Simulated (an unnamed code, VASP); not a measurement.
# AlAs in VASP and in the unnamed code

INCAR

```
SYSTEM = AlAs
PREC = Accurate ; ENCUT = 400
EDIFF = 1E-8 ; ISMEAR = -1
SIGMA = 0.05 ; LREAL = .FALSE.
LASPH = .TRUE. ; NELM = 120
ALGO = Normal ; ISIF = 2
LWAVE = .FALSE. ; LCHARG = .FALSE.
GGA = PS ; LEFG = .TRUE.
NBANDS = 11 ; GGA_COMPAT = .FALSE.
```

File KPOINTS:

```
Automatic mesh
0
G
  11 11 11
  0 0 0
```

Contents of POSCAR:

```
AlAs
1.0
    0.0000000000      2.8304000000      2.7737920000
    2.8304000000      0.0000000000      2.7737920000
    2.8304000000      2.8304000000      0.0000000000
Al As
1 1
Direct
    0.0000000000      0.0000000000      0.0000000000
    0.7500000000      0.7500000000      0.7500000000
```

Input for the unnamed code:

```yaml
crystal:
  lattice:
    - [0.0, 2.8304, 2.773792]
    - [2.8304, 0.0, 2.773792]
    - [2.8304, 2.8304, 0.0]
  atoms:
    - { symbol: Al, position: [0.0, 0.0, 0.0] }
    - { symbol: As, position: [0.75, 0.75, 0.75] }
kpoints:
  mp_grid: { grid: [11, 11, 11] }
scf:
  occupations: { method: fermi_dirac, width: 0.05 }
hamiltonian:
  xc: pbesol
  pseudopotentials: { kind: all_electron, datasets: crystal }
output:
  forces: true
  stress: true
  eigenvalues: true
  efg: { contact_densities: true }
```

Change from the starting cell: zz strain of -2 %, crystal datasets.

Alike in both runs: task electric field gradients; functional PBEsol; k mesh 11 × 11 × 11; occupations fermi-dirac, width 0.05 eV; no spin polarisation.

|  | VASP | unnamed code |
| --- | --- | --- |
| version | VASP 6.6.1 | unnamed code |
| potentials or method | VASP PAW PBE potentials, release 64 (Al, As), cutoff 400 eV | all-electron PAW with datasets made for the crystal, scalar-relativistic |

|  | VASP | unnamed code | unnamed code less VASP |
| --- | --- | --- | --- |
| pressure (GPa) | 2.4 | 2.1 | -0.32 |
| traceless stress, the component that is largest in VASP (GPa) | 0.67 | 0.67 | +0.007 |
| size of Vzz on the site where it differs most (V/Å²) | 4.8 | 5.1 | +0.35 |

VASP's potentials were made for PBE, not for PBEsol. The unnamed code ran all-electron here, and VASP with PAW potentials.

Time and hardware:

|  | VASP | unnamed code |
| --- | --- | --- |
| wall time | not given | 9.3 s |
| run on | 1 core | 1 thread |
| processor | AMD EPYC 7R43 (Zen 3) | Intel Xeon Platinum 8488C (Sapphire Rapids) |
| launch command | `mpirun -np 1 vasp_std > vasp.out` | `dft run input.yaml --threads 1 --pin off --max-ram 3072MiB --backend cpu --events-out ev --progress --plain --runs-dir out` |

Each run was timed once on a shared host, so it is rough. A time includes anything else that the run computed. The unnamed code was a development build.
